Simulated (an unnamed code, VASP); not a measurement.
**BeCd2S3: VASP beside the unnamed code**

```
Be Cd S
1.0
     5.21198    0.00000    0.00000
    -2.60599    4.51370    0.00000
     0.00000    0.00000    7.69783
Be Cd S
1 2 3
Direct
  0.00000 0.00000 0.00000
  0.00000 0.00000 0.68303
  0.00000 0.00000 0.31697
  0.50000 0.00000 0.00000
  0.00000 0.50000 0.00000
  0.50000 0.50000 0.00000
```

Alike in both runs: functional PBE; k mesh 3 × 3 × 2; occupations gaussian, width 0.15 eV; no spin polarisation.

The unnamed code relaxed the structure, and its values are those at the end. VASP's run is a single point on that final structure, the one shown.

```csv
,VASP,unnamed code
version,VASP 6.6.1,unnamed code
potentials or method,"VASP PAW PBE potentials, release 64 (Be, Cd, S)","scalar-relativistic, plane waves, PAW"
plane-wave cutoff (eV),600,420
valence electrons in the cell,44,60
```

VASP gave:

- gap on the k mesh at the Fermi level (eV): none
- pressure (GPa): -0.1
- rms of the force components (eV/Å): 0.010

Q: Which values does the unnamed code return?

A: gap on the k mesh at the Fermi level (eV): none; pressure (GPa): -0.1; rms of the force components (eV/Å): 0.008.

A gap of «none» marks a metal or a gap that the smearing closes. With one functional, cell and mesh, what is left measures potentials, basis and numerics. VASP's potentials hold 44 valence electrons a cell and the unnamed code's 60, so a difference there can come from the potentials and not from the codes.

The k mesh is coarse, so the values compare programs but aren't converged.

Time and hardware:

- unnamed code: 36 s of wall time on 1 thread of an Intel Xeon at 2.7 GHz, started by `dft run input.yaml --threads 1 --pin off --max-ram 2560MiB --backend cpu --events-out ev --progress --plain --runs-dir out`.

Each run was timed once on a shared host, so it is rough. The unnamed code's time covers its whole relaxation, of 14 steps. The unnamed code was a development build. These times show the scale of the cost.
